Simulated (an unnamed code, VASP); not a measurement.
# Two plane-wave programs on K8Ta8O23

POSCAR

```
K8Ta8O23
1.0
    8.0464028700      0.0000000000      0.0000000000
    0.0000000000      8.0464028700      0.0000000000
    0.0000000000      0.0000000000      8.0464028700
K Ta O
8 8 23
Direct
    0.2444287900      0.2590860500      0.2525274800
    0.2481488900      0.2574490800      0.7565628600
    0.2495892900      0.7543875400      0.2540463600
    0.2533481700      0.7529737600      0.7598822900
    0.7473088000      0.2521329600      0.2627480000
    0.7451356100      0.2518027100      0.7518875200
    0.7538460700      0.7613556900      0.2615616400
    0.7523786500      0.7609024200      0.7534527100
   -0.0102603200      0.0162819700      0.0134610600
    0.0018731400      0.0138509100      0.5163568100
    0.0081986600      0.5159756100      0.0164077500
    0.0121177100      0.5145218900      0.5160437000
    0.4888179900      0.0153221400      0.0180969000
    0.4792206200      0.0133762200      0.5132597900
    0.5113616900      0.5159468300      0.0174141500
    0.5081852900      0.5172908300      0.5166831800
   -0.0019160100      0.2455730400     -0.0199098400
    0.0257405200     -0.0046437000      0.2437931800
    0.2589835600     -0.0224062100      0.0017067200
    0.0089189000      0.2472553300      0.4801226000
    0.0359827800     -0.0050227900      0.7481960700
    0.4770684800      0.2436351600      0.4845925500
   -0.0028376200      0.7446104600     -0.0202301700
   -0.0234903000      0.4980387300      0.2459960000
    0.2420513200      0.4837202400     -0.0036920200
    0.0034406400      0.7481828200      0.4801863800
   -0.0245928000      0.4969194100      0.7440871600
    0.2430080800      0.4877822400      0.4960767300
    0.4980915600      0.2434358700     -0.0171961600
    0.5193483400     -0.0078466400      0.2513911800
    0.7559523200     -0.0177080600     -0.0032963200
    0.5091899700     -0.0078489400      0.7426185200
    0.7676685600      0.0067798300      0.5137049100
    0.5045133400      0.7446172100     -0.0173849500
    0.4810174300      0.4935817400      0.2466560400
    0.7427555100      0.4785924400     -0.0033731700
    0.4839179600      0.7492292300      0.4832565800
    0.4819589600      0.4936799100      0.7458964100
    0.7385759200      0.4830592100      0.4933442100
```

Contents of INCAR.step1:

```
SYSTEM = K8Ta8O23
PREC = Accurate
ENCUT = 580
EDIFF = 1E-5
ISMEAR = -1
SIGMA = 0.01
LREAL = Auto
LASPH = .TRUE.
NELM = 120
ALGO = Normal
ISIF = 2
LWAVE = .TRUE.
GGA = PE
NBANDS = 174
GGA_COMPAT = .FALSE.
```

File INCAR.step2:

```
SYSTEM = K8Ta8O23
PREC = Accurate
ENCUT = 580
EDIFF = 1E-6
ISMEAR = -1
SIGMA = 0.01
LREAL = Auto
LASPH = .TRUE.
NELM = 120
ALGO = Normal
ISIF = 2
LWAVE = .FALSE.
LCHARG = .TRUE.
METAGGA = R2SCAN
LHFCALC = .TRUE.
AEXX = 0.1
LMIXTAU = .TRUE.
PRECFOCK = Fast
LELF = .TRUE.
LVHAR = .TRUE.
ISTART = 1
NBANDS = 174
GGA_COMPAT = .FALSE.
```

Contents of KPOINTS:

```
Automatic mesh
0
G
  1 1 1
  0 0 0
```

Input for the unnamed code:

```yaml
crystal:
  lattice:
    - [8.04640287, 0.0, 0.0]
    - [0.0, 8.04640287, 0.0]
    - [0.0, 0.0, 8.04640287]
  atoms:
    - { symbol: K, position: [0.24442879, 0.25908605, 0.25252748] }
    - { symbol: Ta, position: [-0.01026032, 0.01628197, 0.01346106] }
    - { symbol: O, position: [-0.00191601, 0.24557304, -0.01990984] }
    - { symbol: O, position: [0.02574052, -0.0046437, 0.24379318] }
    - { symbol: O, position: [0.25898356, -0.02240621, 0.00170672] }
    - { symbol: K, position: [0.24814889, 0.25744908, 0.75656286] }
    - { symbol: Ta, position: [0.00187314, 0.01385091, 0.51635681] }
    - { symbol: O, position: [0.0089189, 0.24725533, 0.4801226] }
    - { symbol: O, position: [0.03598278, -0.00502279, 0.74819607] }
    - { symbol: O, position: [0.47706848, 0.24363516, 0.48459255] }
    - { symbol: K, position: [0.24958929, 0.75438754, 0.25404636] }
    - { symbol: Ta, position: [0.00819866, 0.51597561, 0.01640775] }
    - { symbol: O, position: [-0.00283762, 0.74461046, -0.02023017] }
    - { symbol: O, position: [-0.0234903, 0.49803873, 0.245996] }
    - { symbol: O, position: [0.24205132, 0.48372024, -0.00369202] }
    - { symbol: K, position: [0.25334817, 0.75297376, 0.75988229] }
    - { symbol: Ta, position: [0.01211771, 0.51452189, 0.5160437] }
    - { symbol: O, position: [0.00344064, 0.74818282, 0.48018638] }
    - { symbol: O, position: [-0.0245928, 0.49691941, 0.74408716] }
    - { symbol: O, position: [0.24300808, 0.48778224, 0.49607673] }
    - { symbol: K, position: [0.7473088, 0.25213296, 0.262748] }
    - { symbol: Ta, position: [0.48881799, 0.01532214, 0.0180969] }
    - { symbol: O, position: [0.49809156, 0.24343587, -0.01719616] }
    - { symbol: O, position: [0.51934834, -0.00784664, 0.25139118] }
    - { symbol: O, position: [0.75595232, -0.01770806, -0.00329632] }
    - { symbol: K, position: [0.74513561, 0.25180271, 0.75188752] }
    - { symbol: Ta, position: [0.47922062, 0.01337622, 0.51325979] }
    - { symbol: O, position: [0.50918997, -0.00784894, 0.74261852] }
    - { symbol: O, position: [0.76766856, 0.00677983, 0.51370491] }
    - { symbol: K, position: [0.75384607, 0.76135569, 0.26156164] }
    - { symbol: Ta, position: [0.51136169, 0.51594683, 0.01741415] }
    - { symbol: O, position: [0.50451334, 0.74461721, -0.01738495] }
    - { symbol: O, position: [0.48101743, 0.49358174, 0.24665604] }
    - { symbol: O, position: [0.74275551, 0.47859244, -0.00337317] }
    - { symbol: K, position: [0.75237865, 0.76090242, 0.75345271] }
    - { symbol: Ta, position: [0.50818529, 0.51729083, 0.51668318] }
    - { symbol: O, position: [0.48391796, 0.74922923, 0.48325658] }
    - { symbol: O, position: [0.48195896, 0.49367991, 0.74589641] }
    - { symbol: O, position: [0.73857592, 0.48305921, 0.49334421] }
basis:
  ecutwfc: 500
  xc_grid: 2
hamiltonian:
  xc: r2scanh
  pseudopotentials: { kind: paw, paw: { folder: soft_1 } }
kpoints:
  mp_grid: { grid: [1, 1, 1] }
scf:
  occupations: { method: fermi_dirac, width: 0.01 }
  max_iter: 150
output:
  forces: true
  eigenvalues: true
checkpoint:
  write: "../q0.end.r2scanh.run"
  compress: false
  write_wavefunctions: false
  write_every: 100000
```

Alike in both runs: task single point; functional r2SCANh; k mesh 1 × 1 × 1; occupations fermi-dirac, width 0.01 eV; no spin polarisation.

|  | VASP | unnamed code |
| --- | --- | --- |
| version | VASP 6.6.1 | unnamed code |
| potentials or method | VASP PAW PBE potentials, release 64 (K_sv, Ta_pv, O) | plane-wave PAW DFT |
| plane-wave cutoff (eV) | 580 | 500 |
| valence electrons in the cell | 298 | 314 |

VASP gave:

- gap on the k mesh at the Fermi level (eV): 1.94
- rms of the force components (eV/Å): 0.110

What did the unnamed code give for the same quantities?

gap on the k mesh at the Fermi level (eV): 1.90; rms of the force components (eV/Å): 0.153.

VASP's potentials were made for PBE, not for r2SCANh. VASP's potentials hold 298 valence electrons a cell and the unnamed code's 314, so a difference there can come from the potentials and not from the codes. The unnamed code's warnings: gap may close across zone.

Neither program's run includes spin-orbit coupling.

How long it took:

|  | unnamed code | VASP |
| --- | --- | --- |
| wall time | 20 s | not given |
| run on | 8 threads | 1 core |
| processor | Intel Xeon Platinum 8559C (Emerald Rapids) | Intel Xeon 8259CL |
| launch command | `dft run input.yaml --threads 8 --pin off --max-ram 19783MiB --backend cpu --events-out ev --progress --plain --runs-dir out` | `mpirun -np 1 vasp_gam > vasp.out` |

Each run was timed once on a shared host, so it is rough. A time includes anything else that the run computed. The unnamed code was a development build. These times show the scale of the cost.
